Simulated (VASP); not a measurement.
# C (Fmmm) in VASP: single point with LDA

Aim: the single point of C with LDA.

Program: VASP 6.6.1. These are calculated values, not measurements. Logs are shortened: lines on timing, memory, paths and dates and some standing lists are left out, and cuts for length are marked.

### 1 The cell of the first run

It takes space group Fmmm (No. 69, orthorhombic). Conventional cell: a = 2.456 Å, b = 4.254 Å, c = 6.696 Å, α = 90.00°, β = 90.00°, γ = 90.00°. C (site symmetry m2m) has 3 C at 1.42 Å within 1.9 Å.

### 2 Single point, LDA

Contents of INCAR:

```
SYSTEM = C
PREC = Accurate ; ENCUT = 600
EDIFF = 1E-6 ; ISMEAR = -1
SIGMA = 0.3 ; LREAL = .FALSE.
LASPH = .TRUE. ; NELM = 120
ALGO = Normal ; ISIF = 2
LWAVE = .FALSE. ; LCHARG = .FALSE.
GGA = CA ; NBANDS = 46
ISYM = 0 ; GGA_COMPAT = .FALSE.
```

Contents of KPOINTS:

```
Automatic mesh
0
Gamma
  4 4 4
  0.5 0.5 0.5
```

Contents of POSCAR:

```
C
1.0
    0.0000000000      4.2540000000      6.6960000000
    2.4560000000      0.0000000000      6.6960000000
    2.4560000000      4.2540000000      0.0000000000
C
16
Direct
    0.0833333333      0.4166666667      0.0833333333
    0.4166666667      0.0833333333      0.4166666667
    0.0833333333      0.4166666667      0.5833333333
    0.4166666667      0.0833333333      0.9166666667
    0.0833333333      0.9166666667      0.0833333333
    0.4166666667      0.5833333333      0.4166666667
    0.0833333333      0.9166666667      0.5833333333
    0.4166666667      0.5833333333      0.9166666667
    0.5833333333      0.4166666667      0.0833333333
    0.9166666667      0.0833333333      0.4166666667
    0.5833333333      0.4166666667      0.5833333333
    0.9166666667      0.0833333333      0.9166666667
    0.5833333333      0.9166666667      0.0833333333
    0.9166666667      0.5833333333      0.4166666667
    0.5833333333      0.9166666667      0.5833333333
    0.9166666667      0.5833333333      0.9166666667
```

Potentials or basis: VASP PAW LDA potentials, release 64 (C).

On the command line:

```bash
$ cat potpaw_LDA.64/C/POTCAR > POTCAR
$ mpirun -np 1 vasp_std > vasp.out
```

OUTCAR:

```text
SYSTEM = C
   PREC = Accurate
   ENCUT = 600
   EDIFF = 1E-6
   ISMEAR = -1
   LREAL = .FALSE.
   LASPH = .TRUE.
   NELM = 120
   ISIF = 2
   GGA = CA
   ISYM = 0

 ion  position               nearest neighbor table
   1  0.083  0.417  0.083-   4 1.42  14 1.42  16 1.42
   2  0.417  0.083  0.417-   3 1.42  13 1.42  15 1.42
   3  0.083  0.417  0.583-   2 1.42  16 1.42  14 1.42
   4  0.417  0.083  0.917-   1 1.42  15 1.42  13 1.42
   5  0.083  0.917  0.083-   8 1.42  10 1.42  12 1.42
   6  0.417  0.583  0.417-   7 1.42   9 1.42  11 1.42
[... 8 lines left out ...]
  15  0.583  0.917  0.583-   4 1.42  14 1.42   2 1.42
  16  0.917  0.583  0.917-   3 1.42  13 1.42   1 1.42

IMPORTANT INFORMATION: All symmetrisations will be switched off!
NOSYMM: (Re-)initialisation of all symmetry stuff for point group C_1.

----------------------------------------------------------------------------------------

                                     Primitive cell

  volume of cell :     139.9173

  direct lattice vectors                    reciprocal lattice vectors
     0.000000000  4.254000000  6.696000000    -0.203583062  0.117536436  0.074671446
     2.456000000  0.000000000  6.696000000     0.203583062 -0.117536436  0.074671446
     2.456000000  4.254000000  0.000000000     0.203583062  0.117536436 -0.074671446

  length of vectors
     7.933027921  7.132205269  4.912072068     0.246650971  0.246650971  0.246650971

  position of ions in fractional coordinates (direct lattice)
     0.083333333  0.416666667  0.083333333
     0.416666667  0.083333333  0.416666667
     0.083333333  0.416666667  0.583333333
     0.416666667  0.083333333  0.916666667
     0.083333333  0.916666667  0.083333333
     0.416666667  0.583333333  0.416666667
[... 8 lines left out ...]
     0.583333333  0.916666667  0.583333333
     0.916666667  0.583333333  0.916666667

  ion indices of the primitive-cell ions
   primitive index   ion index
                 1           1
                 2           2
                 3           3
                 4           4
                 5           5
                 6           6
[... 8 lines left out ...]
                15          15
                16          16

----------------------------------------------------------------------------------------

 KPOINTS: Automatic mesh

Automatic generation of k-mesh.
 Grid dimensions read from file:
[... 67 lines left out ...]
   EDIFFG = 0.1E-04   stopping-criterion for IOM
   NSW    =      0    number of steps for IOM
   IBRION =     -1    ionic relax: 0-MD 1-quasi-New 2-CG
   NFREE  =      0    steps in history (QN), initial steepest desc. (CG)
   ISIF   =      2    stress and relaxation
   ISYM   =      0    0-nonsym 1-usesym 2-fastsym
   POTIM  = 0.5000    time-step for ionic-motion
   TEBEG  =    0.0;   TEEND  =   0.0 temperature during run
   PSTRESS=    0.0 pullay stress
   NELECT =      64.0000    total number of electrons
   NUPDOWN=      -1.0000    fix difference up-down
   EMIN   =  10.00;   EMAX   =-10.00  energy-range for DOS
   EFERMI =   0.00;   METHOD = LEGACY
   ISMEAR =    -1;   SIGMA  =   0.30  broadening in eV -4-tet -1-fermi 0-gaus
   EFERMI_NEDOS =   21; number of points for ismear=-14 and -15
   IALGO  =     38    algorithm
   IMIX   =      4    mixing-type and parameters
     AMIX     =   0.40;   BMIX     =  1.00
     AMIX_MAG =   1.60;   BMIX_MAG =  1.00
  volume/ion in A,a.u.               =       8.74        59.01
  Fermi-wavevector in a.u.,A,eV,Ry     =   1.261376  2.383654 21.647797  1.591068
  Thomas-Fermi vector in A             =   2.394838
   LORBIT       =      0    0 simple, 1 ext, 2 COOP (PROOUT), +10 PAW based schemes
   GGA     = CA    functional components
   LHFCALC =     F    Hartree Fock is set to
   AEXX    =    0.0000 exact exchange contribution
   IVDW    =     0    specifies the selected vdW correction
   LEPSILON=     F    determine dielectric tensor
   LRPA    =     F    only Hartree local field effects (RPA)
 non-spin polarized calculation
  energy-cutoff  :      600.00
  volume of cell :      139.92
 maximum number of plane-waves:      4679
   NGX = 31   NGY = 29   NGZ = 19

 number of electron      64.0000001 magnetization

 Free energy of the ion-electron system (eV)
  ---------------------------------------------------
  ext. energy  EPLUGINS =         0.00000000
  ---------------------------------------------------
  free energy    TOTEN  =      -161.86272513 eV

  energy without entropy =     -161.69214987  energy(sigma->0) =     -161.77743750

 E-fermi :   4.6712     XC(G=0): -10.7881

 val. band max:        4.4333338959   @ k =  -0.1250   0.2500   0.2500
 cond. band min:       5.2526848330   @ k =   0.3750  -0.2500   0.2500
 fundamental gap:      0.8193509371
 Fermi energy:         4.6711554958

 k-point     1 :       0.1250    0.1250    0.1250
  band No.  band energies     occupation
      1     -14.7887      2.00000
      2     -14.4720      2.00000
      3     -10.3678      2.00000
      4     -10.3230      2.00000
      5      -9.8204      2.00000
      6      -9.7256      2.00000
[... 1117 lines left out ...]
     43      12.6085      0.00000
     44      12.6788      0.00000

 [... further k-points ...]

 [bands above 44 left out]

------------------------ aborting loop because EDIFF is reached ----------------------------------------

  FORCE on cell =-STRESS in cart. coord.  units (eV):
  Direction    XX          YY          ZZ          XY          YZ          ZX
  --------------------------------------------------------------------------------------
  -------------------------------------------------------------------------------------
  Total       -4.2747093     -4.4623742     -0.2099510     -0.0000161     -0.0000315     -0.0000313
  in kB      -48.9492321    -51.0981620     -2.4041264     -0.0001839     -0.0003609     -0.0003584
  external PRESSURE =     -34.1505068 kB  Pullay stress =       0.0000000 kB

 VOLUME and BASIS-vectors are now :
 -----------------------------------------------------------------------------
  energy-cutoff  :      600.00
  volume of cell :      139.92
      direct lattice vectors                 reciprocal lattice vectors
     0.000000000  4.254000000  6.696000000    -0.203583062  0.117536436  0.074671446
     2.456000000  0.000000000  6.696000000     0.203583062 -0.117536436  0.074671446
     2.456000000  4.254000000  0.000000000     0.203583062  0.117536436 -0.074671446

 POSITION                                       TOTAL-FORCE (eV/Angst)
 -----------------------------------------------------------------------------------
      1.22800      0.70900      3.34800        -0.000071      0.006590     -0.000007
      1.22800      3.54500      3.34800         0.000077     -0.006587      0.000007
      2.45600      2.83600      3.34800        -0.000080      0.006600     -0.000007
      2.45600      5.67200      3.34800         0.000075     -0.006602      0.000007
      2.45600      0.70900      6.69600        -0.000074      0.006589     -0.000006
      2.45600      3.54500      6.69600         0.000081     -0.006596      0.000006
[... 8 lines left out ...]
      3.68400      4.96300     10.04400        -0.000071      0.006583     -0.000007
      3.68400      7.79900     10.04400         0.000078     -0.006590      0.000007
 -----------------------------------------------------------------------------------
    total drift:                               -0.000002      0.000000     -0.000002

  FREE ENERGIE OF THE ION-ELECTRON SYSTEM (eV)
  ---------------------------------------------------
  free  energy   TOTEN  =      -161.8627251341 eV

  energy  without entropy=     -161.6921498727  energy(sigma->0) =     -161.77743750
```

Run time: 39 min. Hardware: 1 thread of Intel Xeon 8259CL, shared host; peak memory 0.74 GiB.

What came out:

```
Free energy   : -161.8627 eV
Pressure      : -3.4 GPa
Largest force : 0.007 eV/Å
```

Forces in eV/Å, atoms in the order of the input:
```
C    0.000  0.007  0.000
C    0.000 -0.007  0.000
C    0.000  0.007  0.000
C    0.000 -0.007  0.000
C    0.000  0.007  0.000
C    0.000 -0.007  0.000
C    0.000  0.007  0.000
C    0.000 -0.007  0.000
C    0.000  0.007  0.000
C    0.000 -0.007  0.000
C    0.000  0.007  0.000
C    0.000 -0.007  0.000
C    0.000  0.007  0.000
C    0.000 -0.007  0.000
C    0.000  0.007  0.000
C    0.000 -0.007  0.000
```

Caveat: the cell stands under tension; so wide a smearing shifts energies and pressures.
